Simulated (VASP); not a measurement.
Input of a VASP 6.6.1 run:

Contents of INCAR:

```
PREC = Accurate ; ENCUT = 520
EDIFF = 1E-6 ; ISMEAR = -1
SIGMA = 0.05 ; LREAL = Auto
LASPH = T ; NELM = 80
ALGO = Normal ; ISIF = 2
LWAVE = F ; LCHARG = F
GGA = PS ; NBANDS = 102
```

The input KPOINTS:

```
Automatic mesh
0
Gamma
  2 2 2
  0.5 0.5 0.5
```

The input POSCAR:

```
Sb
1.0
    6.6450213104     -5.7547572634      5.4677412939
   -6.6450213104      5.7547572634      5.4677412939
   -6.6450213103     -5.7547572635     -5.4677412939
Sb
32
Direct
    0.2130099264      0.7533873079      0.7135895526
    0.9632694809      0.8779761259      0.5898550175
    0.7019843628      0.2397572089      0.7036320983
    0.4645834993      0.3795941882      0.5941514104
    0.2071472693      0.4986950578      0.4597950239
    0.7072202079      0.0020102992      0.4546131202
    0.9556363225      0.6222893746      0.3236953611
    0.4508653846      0.1165223905      0.3320465380
    0.2084461652      0.2460741198      0.2071954890
    0.7089491126      0.7550574239      0.2151453280
    0.9546626057      0.3756280185      0.0854012569
    0.4529263198      0.8748940157      0.0800672629
    0.2142108531      0.0006522447      0.9645289615
    0.7092584705      0.5036409654      0.9642280143
    0.9540816267      0.1265123162      0.8346099200
    0.4599744880      0.6229506736      0.8398130740
    0.5378317719      0.8761898043      0.6620578714
    0.2958734641      0.0036650962      0.5404138924
    0.0455052310      0.3783293327      0.6677927044
    0.7917293986      0.5024349459      0.5410946986
    0.5499282458      0.6287726549      0.4179622746
    0.0382255985      0.1232603902      0.4182100956
    0.2924971569      0.7518996638      0.2865460414
    0.7968789086      0.2511724911      0.2934474823
    0.5461865608      0.3798025917      0.1740757428
    0.0418662367      0.8733051815      0.1656937491
    0.2880420840      0.4939256473      0.0398537976
    0.7951530167      0.0036522255      0.0470136377
    0.5378176232      0.1264006192      0.9138533160
    0.0366857159      0.6272041848      0.9110058354
    0.2971337667      0.2557691376      0.7982084021
    0.7948768880      0.7500761531      0.7926740324
```

Potentials or basis: VASP PAW PBE potentials, release 64 (Sb).

The run is started by

```sh
$ cat potpaw_PBE.64/Sb/POTCAR > POTCAR
$ mpirun -np 1 vasp_std > vasp.out
```

(1) What does it give for the largest force?

(2) Predict the pressure.

Results:

(1) 0.158 eV/Å.

(2) 0.3 GPa.

Caveat: the stress differs along the axes, from -2 to 3 GPa; the atoms stand as in a frame of molecular dynamics; the PAW data sets were made with another functional, which shifts forces and pressure a little.

The PBEsol single point behind this (32 atoms in its input) needed 18 min (wall time) on one MPI rank of Intel Xeon 8481C. The host was shared with other jobs.
